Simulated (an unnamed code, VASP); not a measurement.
## One calculation of AlN, two programs

```
Al N
1.0
     3.14472    0.00000    0.00000
    -1.57236    2.68855    0.00000
     0.00000    0.00000    4.97326
Al N
2 2
Direct
  0.33295 0.66589 0.99950
  0.66705 0.33411 0.49950
  0.33207 0.66414 0.38250
  0.66793 0.33586 0.88250
```

Change from the starting cell: strained cell.

Alike in both runs: functional PBEsol; k mesh 8 × 8 × 4; occupations gaussian, width 0.02 eV; no spin polarisation.

The unnamed code relaxed the structure, and its values are those at the end. VASP's run is a single point on that final structure, the one shown.

```csv
,VASP,unnamed code
version,VASP 6.6.1,unnamed code
potentials or method,"VASP PAW PBE potentials, release 64 (Al, N)","scalar-relativistic, plane waves, PAW"
plane-wave cutoff (eV),600,420
valence electrons in the cell,16,16
```

The unnamed code gave:

| Quantity | Value |
| --- | --- |
| gap on the k mesh at the Fermi level (eV) | 4.02 |
| least direct gap on the mesh (eV) | 4.02 |
| pressure (GPa) | -1.1 |

Q: What did VASP give for the same quantities?

A: gap on the k mesh at the Fermi level (eV): 4.04; least direct gap on the mesh (eV): 4.04; pressure (GPa): -1.2.

VASP's potentials were made for PBE, not for PBEsol, and the unnamed code warns of the same on its side. The unnamed code's warnings: stress scf threshold loose.

Run times:

- unnamed code: 1.3 s of wall time on 8 threads of an AMD EPYC 7R43 (Zen 3), started by `dft run input.yaml --threads 8 --pin off --max-ram 22528MiB --backend cpu --events-out ev --progress --plain --runs-dir out`.

Each run was timed once on a host shared with other jobs, which can slow it. The unnamed code's time covers its whole relaxation, of 3 steps. The unnamed code was a development build. These times show the scale of the cost.
